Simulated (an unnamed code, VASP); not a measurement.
## One calculation of AlTlCl3, two programs

```xyz
10
Lattice="3.5989 2.0778 5.8715 -3.5989 2.0778 5.8715 0.0000 -4.1556 5.8715" Properties=species:S:1:pos:R:3 pbc="T T T"
Al    0.0000    0.0000    8.8073
Al    0.0000    0.0000    0.0000
Tl    0.0000    0.0000   13.2109
Tl    0.0000    0.0000    4.4036
Cl    1.8620   -0.9306   10.2752
Cl   -0.1251    2.0778   10.2752
Cl   -1.7369   -1.1472   10.2752
Cl   -1.8620    0.9306    7.3394
Cl    0.1251   -2.0778    7.3394
Cl    1.7369    1.1472    7.3394
```

Alike in both runs: functional PBE; k mesh 4 × 4 × 4; occupations gaussian, width 0.1 eV; no spin polarisation.

The unnamed code relaxed the structure, and its values are those at the end. VASP's run is a single point on that final structure, the one shown.

```csv
,VASP,unnamed code
version,VASP 6.6.1,unnamed code
potentials or method,"VASP PAW PBE potentials, release 64 (Al, Tl_d, Cl)","scalar-relativistic, plane waves, PAW"
plane-wave cutoff (eV),520,420
valence electrons in the cell,74,74
```

VASP gave:

| Quantity | Value |
| --- | --- |
| gap on the k mesh at the Fermi level (eV) | none |
| pressure (GPa) | -0.1 |
| rms of the force components (eV/Å) | 0.003 |

Task: Which values does the unnamed code return?

Result: gap on the k mesh at the Fermi level (eV): none; pressure (GPa): 0.0; rms of the force components (eV/Å): 0.003.

A gap of «none» marks a metal or a gap that the smearing closes. The functional is the same, so the differences come from potentials, cutoffs and numerics.

Spin-orbit coupling is off throughout.

How long it took:

|  | unnamed code | VASP |
| --- | --- | --- |
| wall time | 119 s | not given |
| run on | 1 thread | 1 core |
| processor | AMD EPYC (Zen 3) | AMD EPYC 9R14 (Zen 4) |
| launch command | `dft run input.yaml --threads 1 --pin off --max-ram 2560MiB --backend cpu --events-out ev --progress --plain --runs-dir out` | `mpirun -np 1 vasp_std > vasp.out` |

Each run was timed once on a host shared with other jobs, which can slow it. The unnamed code's time covers its whole relaxation, of 7 steps. The unnamed code was a development build.
